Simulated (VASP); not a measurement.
Runs of VASP 6.6.1 on NiO. The structure is that of space group F-43m (No. 216), or close to it. The cells are those of the table. 

| cell | gap on the mesh (eV) | pressure (GPa) | moment (μB) |
| --- | --- | --- | --- |
| a = 3.150 Å, angles 60.0°, 2 atoms | none | -5.8 | (b) |
| a = 3.130 Å, angles 60.0°, 2 atoms | none | -3.0 | 1.74 |
| a = 3.089 Å, angles 60.0°, 2 atoms | none | 3.7 | 1.66 |
| a = 3.141, b = 3.110, c = 3.110 Å, angles 59.3, 59.7, 59.7°, 2 atoms | none | 0.2 | 1.69 |
| a = 3.068 Å, angles 60.0°, 2 atoms | none | 7.7 | (a) |

Alike in all rows: task single point; level PBEsol; potentials or basis VASP PAW PBE potentials, release 64 (Ni, O); spin collinear, ferromagnetic start; k mesh 12 × 12 × 12; cutoff (eV) 520; smearing gaussian 0.05 eV.

Problem. Fill in the values left out.

Solution. (a) 1.62; (b) 1.78.

Caveats: the PAW data sets were made with another functional, which shifts forces and pressure a little; a cell with one magnetic atom can't hold antiferromagnetic order, which such compounds often take; semilocal functionals often make such compounds metallic where correlation or magnetic order opens a gap, which also shifts bond lengths; the cell stands under pressure (at least some runs); the cell stands under tension (at least some runs).

A gap of «none» marks levels without a gap at the run's occupations.

Time and hardware: 5 timed runs behind this (PBEsol single point; inputs of 2 atoms) took 27 s to 1.7 min of wall time each (median 29 s), on one MPI rank of Intel Xeon Platinum 8488C (Sapphire Rapids). Launch command: `mpirun -np 1 vasp_std > vasp.out`. The hosts were shared with other jobs, which can slow a run.
